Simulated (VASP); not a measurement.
# Ga2SiS (R-3m) in VASP: single point with PBE

Aim: the single point of Ga2SiS with PBE.

Everything below comes from runs of VASP 6.6.1. Logs are shortened: lines on timing, memory, paths and dates and some standing lists are left out, and cuts for length are marked.

### Step 1. The cell of the first run

It takes space group R-3m (No. 166, trigonal). The conventional cell has a = 5.075 Å, b = 5.075 Å, c = 9.998 Å, α = 90.00°, β = 90.00°, γ = 120.00°. Ga (site symmetry 3m) has 4 S at 2.47 to 3.05 Å and 4 Si at 2.53 to 3.04 Å and 6 Ga at 3.34 to 3.40 Å within 3.4 Å. Si (site symmetry -3m) has 8 Ga at 2.53 to 3.04 Å and 6 S at 3.37 Å within 3.4 Å. Within 3.4 Å of S (site symmetry -3m) lie 8 Ga at 2.47 to 3.05 Å and 6 Si at 3.37 Å.

The cell was generated, and may not be a known phase.

### Step 2. Single point, PBE

INCAR reads:

```
SYSTEM = Ga2SiS
PREC     = Accurate       ! precision mode
ENCUT    = 500            ! plane-wave cutoff, eV
EDIFF    = 1E-6           ! SCF threshold, eV
ISMEAR   = 0              ! smearing method
SIGMA    = 0.15           ! smearing width, eV
LREAL    = .FALSE.        ! projectors in reciprocal space
LASPH    = .TRUE.         ! aspherical terms in the spheres
NELM     = 120            ! most SCF steps
ALGO     = Normal         ! electronic algorithm
ISIF     = 2              ! what is computed and relaxed
LWAVE    = .FALSE.        ! write WAVECAR
LCHARG   = .FALSE.        ! write CHGCAR
GGA      = PE             ! functional
NBANDS   = 26             ! bands
GGA_COMPAT= .FALSE.
```

KPOINTS reads:

```
regular mesh
0
G
  3 3 3
  0 0 0
```

POSCAR reads:

```
Ga2SiS
1.0
    2.5376476594      1.4651115612      3.3326697662
   -2.5376476594      1.4651115612      3.3326697662
    0.0000000000     -2.9302231167      3.3326697687
Ga Si S
2 1 1
Direct
    0.7526623651      0.7526623651      0.7526623651
    0.2473376349      0.2473376349      0.2473376349
    0.5000000000      0.5000000000      0.5000000000
    0.0000000000      0.0000000000      0.0000000000
```

Potentials or basis: VASP PAW PBE potentials, release 64 (Ga_d, Si, S).

On the command line:

```console
$ cat potpaw_PBE.64/Ga_d/POTCAR potpaw_PBE.64/Si/POTCAR potpaw_PBE.64/S/POTCAR > POTCAR
$ mpirun -np 1 vasp_std > vasp.out
```

OUTCAR:

```text
SYSTEM = Ga2SiS
   PREC = Accurate
   ENCUT = 500
   EDIFF = 1E-6
   ISMEAR = 0
   LREAL = .FALSE.
   LASPH = .TRUE.
   NELM = 120
   ISIF = 2
   GGA = PE

 ion  position               nearest neighbor table
   1  0.753  0.753  0.753-   4 2.47   3 2.53
   2  0.247  0.247  0.247-   4 2.47   3 2.53
   3  0.500  0.500  0.500-   1 2.53   2 2.53
   4  0.000  0.000  0.000-   1 2.47   2 2.47

  LATTYP: Found a trigonal (rhomboedric) cell.
 ALAT       =     4.4376677772
 COS(alpha) =     0.3459919890

  Lattice vectors:

 A1 = (   2.5376476594,   1.4651115612,   3.3326697662)
 A2 = (  -2.5376476594,   1.4651115612,   3.3326697662)
 A3 = (   0.0000000000,  -2.9302231167,   3.3326697687)

Analysis of symmetry for initial positions (statically):
=====================================================================
 Subroutine PRICEL returns:
 Original cell was already a primitive cell.

 Routine SETGRP: Setting up the symmetry group for a
 trigonal (rhombohedral) supercell.

 Subroutine GETGRP returns: Found 12 space group operations
 (whereof 12 operations were pure point group operations)
 out of a pool of 12 trial point group operations.

The static configuration has the point symmetry D_3d.

Analysis of symmetry for dynamics (positions and initial velocities):
=====================================================================
 Subroutine PRICEL returns:
 Original cell was already a primitive cell.

 Routine SETGRP: Setting up the symmetry group for a
 trigonal (rhombohedral) supercell.

 Subroutine GETGRP returns: Found 12 space group operations
 (whereof 12 operations were pure point group operations)
 out of a pool of 12 trial point group operations.

The dynamic configuration has the point symmetry D_3d.

 Subroutine INISYM returns: Found 12 space group operations
 (whereof 12 operations are pure point group operations),
 and found     1 'primitive' translations

----------------------------------------------------------------------------------------

                                     Primitive cell

  volume of cell :      74.3439

  direct lattice vectors                    reciprocal lattice vectors
     2.537647659  1.465111561  3.332669766     0.197032869  0.113756980  0.100019911
    -2.537647659  1.465111561  3.332669766    -0.197032869  0.113756980  0.100019911
     0.000000000 -2.930223117  3.332669769     0.000000000 -0.227513960  0.100019911

  length of vectors
[... 66 lines left out ...]
   NELM   =    120;   NELMIN=  2; NELMDL= -5     # of ELM steps
   EDIFF  = 0.1E-05   stopping-criterion for ELM
   LREAL  =      F    real-space projection
   EDIFFG = 0.1E-04   stopping-criterion for IOM
   NSW    =      0    number of steps for IOM
   IBRION =     -1    ionic relax: 0-MD 1-quasi-New 2-CG
   NFREE  =      0    steps in history (QN), initial steepest desc. (CG)
   ISIF   =      2    stress and relaxation
   ISYM   =      2    0-nonsym 1-usesym 2-fastsym
   POTIM  = 0.5000    time-step for ionic-motion
   TEBEG  =    0.0;   TEEND  =   0.0 temperature during run
   PSTRESS=    0.0 pullay stress
   NELECT =      36.0000    total number of electrons
   NUPDOWN=      -1.0000    fix difference up-down
   EMIN   =  10.00;   EMAX   =-10.00  energy-range for DOS
   EFERMI =   0.00;   METHOD = LEGACY
   ISMEAR =     0;   SIGMA  =   0.15  broadening in eV -4-tet -1-fermi 0-gaus
   EFERMI_NEDOS =   21; number of points for ismear=-14 and -15
   IALGO  =     38    algorithm
   IMIX   =      4    mixing-type and parameters
     AMIX     =   0.40;   BMIX     =  1.00
     AMIX_MAG =   1.60;   BMIX_MAG =  1.00
  volume/ion in A,a.u.               =      18.59       125.42
  Fermi-wavevector in a.u.,A,eV,Ry     =   1.285564  2.429364 22.486017  1.652676
  Thomas-Fermi vector in A             =   2.417691
   LORBIT       =      0    0 simple, 1 ext, 2 COOP (PROOUT), +10 PAW based schemes
   GGA     = PE    functional components
   LHFCALC =     F    Hartree Fock is set to
   AEXX    =    0.0000 exact exchange contribution
   IVDW    =     0    specifies the selected vdW correction
   LEPSILON=     F    determine dielectric tensor
   LRPA    =     F    only Hartree local field effects (RPA)
 non-spin polarized calculation
 Gauss-broadening in eV      SIGMA  =   0.15
  energy-cutoff  :      500.00
  volume of cell :       74.34
 maximum number of plane-waves:      1901
   NGX = 17   NGY = 17   NGZ = 17

 number of electron      36.0000018 magnetization

 Free energy of the ion-electron system (eV)
  ---------------------------------------------------
  ext. energy  EPLUGINS =         0.00000000
  ---------------------------------------------------
  free energy    TOTEN  =       -14.13694776 eV

  energy without entropy =      -14.11798592  energy(sigma->0) =      -14.12746684

 E-fermi :   5.7287     XC(G=0): -10.6377

 val. band max:        5.7284807301   @ k =   0.3333   0.0000  -0.0000
 cond. band min:       6.2888230535   @ k =   0.3333   0.3333  -0.0000
 fundamental gap:      0.5603423235
 Fermi energy:         5.7287290308

 k-point     1 :       0.0000    0.0000    0.0000
  band No.  band energies     occupation
      1      -8.8661      2.00000
      2      -8.8442      2.00000
      3      -8.8144      2.00000
      4      -8.8144      2.00000
      5      -8.8099      2.00000
      6      -8.8099      2.00000
[... 163 lines left out ...]
     25      13.2790      0.00000
     26      14.8801      0.00000

------------------------ aborting loop because EDIFF is reached ----------------------------------------

  FORCE on cell =-STRESS in cart. coord.  units (eV):
  Direction    XX          YY          ZZ          XY          YZ          ZX
  --------------------------------------------------------------------------------------
  -------------------------------------------------------------------------------------
  Total       -0.0039792     -0.0039792      0.1091111     -0.0000000      0.0000000      0.0000000
  in kB       -0.0857553     -0.0857553      2.3514404     -0.0000000      0.0000000      0.0000000
  external PRESSURE =       0.7266433 kB  Pullay stress =       0.0000000 kB

 VOLUME and BASIS-vectors are now :
 -----------------------------------------------------------------------------
  energy-cutoff  :      500.00
  volume of cell :       74.34
      direct lattice vectors                 reciprocal lattice vectors
     2.537647659  1.465111561  3.332669766     0.197032869  0.113756980  0.100019911
    -2.537647659  1.465111561  3.332669766    -0.197032869  0.113756980  0.100019911
     0.000000000 -2.930223117  3.332669769     0.000000000 -0.227513960  0.100019911

 POSITION                                       TOTAL-FORCE (eV/Angst)
 -----------------------------------------------------------------------------------
      0.00000      0.00000      7.52513         0.000000     -0.000000     -0.025984
      0.00000      0.00000      2.47288         0.000000      0.000000      0.025984
      0.00000      0.00000      4.99900         0.000000      0.000000      0.000000
      0.00000      0.00000      0.00000         0.000000      0.000000     -0.000000
 -----------------------------------------------------------------------------------
    total drift:                                0.000000      0.000000      0.000000

  FREE ENERGIE OF THE ION-ELECTRON SYSTEM (eV)
  ---------------------------------------------------
  free  energy   TOTEN  =       -14.1369477564 eV

  energy  without entropy=      -14.1179859243  energy(sigma->0) =      -14.12746684
```

OSZICAR:

```text
N       E                     dE             d eps       ncg     rms          rms(c)
DAV:   1     0.226190416630E+03    0.22619E+03   -0.16440E+04   322   0.203E+03
DAV:   2     0.117550674085E+02   -0.21444E+03   -0.20810E+03   336   0.441E+02
DAV:   3    -0.135903755704E+02   -0.25345E+02   -0.24893E+02   412   0.116E+02
DAV:   4    -0.143560930756E+02   -0.76572E+00   -0.76319E+00   348   0.203E+01
DAV:   5    -0.143773093061E+02   -0.21216E-01   -0.21202E-01   424   0.328E+00    0.776E+00
DAV:   6    -0.141630029523E+02    0.21431E+00   -0.41832E-01   440   0.100E+01    0.489E+00
DAV:   7    -0.141390673803E+02    0.23936E-01   -0.11732E-01   390   0.230E+00    0.141E+00
DAV:   8    -0.141371938633E+02    0.18735E-02   -0.14373E-02   354   0.105E+00    0.321E-01
DAV:   9    -0.141369452500E+02    0.24861E-03   -0.19460E-03   394   0.314E-01    0.115E-01
DAV:  10    -0.141369399297E+02    0.53203E-05   -0.19645E-04   346   0.106E-01    0.339E-02
DAV:  11    -0.141369475143E+02   -0.75846E-05   -0.36801E-05   400   0.479E-02    0.169E-02
DAV:  12    -0.141369477564E+02   -0.24211E-06   -0.40068E-06   332   0.141E-02
   1 F= -.14136948E+02 E0= -.14127467E+02  d E =-.189618E-01
```

Wall time 14 s (1 thread of Intel Xeon (Emerald Rapids), shared host); peak memory 0.17 GiB.

Results:

- Free energy: -14.1369 eV
- Pressure: 0.1 GPa
- Largest force: 0.026 eV/Å
- Band gap on the k mesh: zero (bands 18 and 19 overlap by 1.96 eV)

Forces in eV/Å, atoms in the order of the input:
```
Ga   0.000  0.000 -0.026
Ga   0.000  0.000  0.026
Si   0.000  0.000  0.000
S    0.000  0.000  0.000
```

Stress tensor (GPa, compression positive):
```
-0.01  0.00  0.00
 0.00 -0.01  0.00
 0.00  0.00  0.24
```

Levels at points of the mesh, in eV from the Fermi level:
```csv
k point,band 15,band 16,band 17,band 18,band 19,band 20,band 21,band 22
"(0.00, 0.00, 0.00)",-2.97,-1.73,-0.52,-0.45,-0.45,0.87,0.87,1.53
```

Caveat: the k points lie up to 0.52 Å⁻¹ apart, too coarse for converged energies and pressures of a metal.

The gap in the log of VASP goes by the Fermi energy; the results here count the filled bands.